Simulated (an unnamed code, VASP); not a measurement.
Two plane-wave programs on ZnCd3SO

The input INCAR:

```
SYSTEM = ZnCd3SO
PREC = Accurate ; ENCUT = 520
EDIFF = 1E-7 ; ISMEAR = 0
SIGMA = 0.1 ; LREAL = .False.
LASPH = .True. ; NELM = 100
ALGO = Normal ; ISIF = 2
LWAVE = .False. ; LCHARG = .False.
GGA = PE ; NBANDS = 39
```

The input KPOINTS:

```
Automatic mesh
0
Gamma
  6 6 2
  0 0 0
```

POSCAR

```
ZnCd3SO
1.0
    4.2192250900      0.0000000000      0.0000000000
   -2.1096125500      3.6539561200      0.0000000000
    0.0000000000      0.0000000000      7.5491275100
Zn Cd S O
1 3 1 1
Direct
    0.0000000000      0.0000000000      0.8620499800
    0.0000000000      0.0000000000      0.1289185400
    0.3333333300      0.6666666700      0.2697227100
    0.6666666700      0.3333333300      0.2697227100
    0.0000000000      0.0000000000      0.5550737900
    0.0000000000      0.0000000000      0.3239389700
```

Input for the unnamed code:

```yaml
crystal:
  lattice:
    - [4.21922509, 0.0, 0.0]
    - [-2.10961255, 3.65395612, 0.0]
    - [0.0, 0.0, 7.54912751]
  atoms:
    - { symbol: Zn, position: [0.0, 0.0, 0.86204998] }
    - { symbol: Cd, position: [0.0, 0.0, 0.12891854] }
    - { symbol: Cd, position: [0.33333333, 0.66666667, 0.26972271] }
    - { symbol: Cd, position: [0.66666667, 0.33333333, 0.26972271] }
    - { symbol: S, position: [0.0, 0.0, 0.55507379] }
    - { symbol: O, position: [0.0, 0.0, 0.32393897] }
basis:
  ecutwfc: 420
kpoints:
  mp_grid: { grid: [6, 6, 2] }
hamiltonian:
  xc: pbe
scf:
  occupations: { method: gaussian, width: 0.1 }
  lower_state_search: "off"
output:
  forces: true
  stress: true
  eigenvalues: true
```

Alike in both runs: task single point; functional PBE; k mesh 6 × 6 × 2; occupations gaussian, width 0.1 eV; no spin polarisation.

```csv
,VASP,unnamed code
version,VASP 6.6.1,unnamed code
potentials or method,"VASP PAW PBE potentials, release 64 (Zn, Cd, S, O)","scalar-relativistic, plane waves, PAW"
plane-wave cutoff (eV),520,420
valence electrons in the cell,60,84
```

VASP gave:

```
gap on the k mesh at the Fermi level (eV) : none
rms of the force components (eV/Å)        : 13.089
```

**Question.** What did the unnamed code give for the same quantities?

**Answer.** gap on the k mesh at the Fermi level (eV): none; rms of the force components (eV/Å): 11.805.

Atom by atom the forces differ by 1.297 eV/Å (rms over components). A gap of «none» marks a metal or a gap that the smearing closes. VASP's potentials hold 60 valence electrons a cell and the unnamed code's 84, so a difference there can come from the potentials and not from the codes.

The k mesh is coarse, so the values compare programs but aren't converged.

Run times:

- unnamed code: 4.9 s of wall time on 1 thread of an Intel Xeon 6975P-C (Granite Rapids), started by `dft run input.yaml --threads 1 --pin off --max-ram 2560MiB --backend cpu --events-out ev --progress --plain --runs-dir out`.

Each time is that of a single run on a host shared with other jobs, which can slow it. A time includes anything else that the run computed. The unnamed code was a development build. These times show the scale of the cost.
